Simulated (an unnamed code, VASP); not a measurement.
# One calculation of HfH3F, two programs

```
CELL_PARAMETERS angstrom
3.73727 0.00000 0.00000
0.00000 3.73727 0.00000
0.00000 0.00000 3.73727
ATOMIC_POSITIONS crystal
Hf 0.00000 0.00000 0.00000
H 0.50000 0.50000 0.00000
H 0.00000 0.50000 0.50000
H 0.50000 0.00000 0.50000
F 0.50000 0.50000 0.50000
```

Change from the starting cell: species swapped into the Lu3InN type (Pm-3m, No. 221).

Alike in both runs: task relaxation of cell and atoms; functional PBE; k mesh 3 × 3 × 3; occupations gaussian, width 0.15 eV; no spin polarisation.

|  | VASP | unnamed code |
| --- | --- | --- |
| version | VASP 6.6.1 | unnamed code |
| potentials or method | VASP PAW PBE potentials, release 64 (Hf_pv, H, F), cutoff 600 eV | scalar-relativistic, plane waves, PAW |
| valence electrons in the cell | 20 | 36 |

|  | VASP | unnamed code | unnamed code less VASP |
| --- | --- | --- | --- |
| gap on the k mesh at the Fermi level, each at its own relaxed structure (eV) | 0.52 | 0.53 | +0.006 |
| relaxed volume (Å³/atom) | 8.63 | 8.66 | +0.024 |
| relaxed cell length with the largest relative difference (Å) | 3.508 | 3.511 | +0.0033 |

VASP's potentials hold 20 valence electrons a cell and the unnamed code's 36, so a difference there can come from the potentials and not from the codes.

The k mesh is coarse, so the values compare programs but aren't converged. Spin-orbit coupling is off throughout. Noted on VASP's run: the volume moved by over 15 %.

Run times:

|  | VASP | unnamed code |
| --- | --- | --- |
| wall time | not given | 4.1 s |
| run on | 1 core | 1 thread |
| processor | AMD EPYC 9R45 (Zen 5) | AMD EPYC 7R43 (Zen 3) |
| launch command | `mpirun -np 1 vasp_std > vasp.out` | `dft run input.yaml --threads 1 --pin off --max-ram 2560MiB --backend cpu --events-out ev --progress --plain --runs-dir out` |

Each time is that of a single run on a shared host, so it is rough. The unnamed code's time covers its whole relaxation, of 5 steps. The unnamed code was a development build. These times show the scale of the cost.
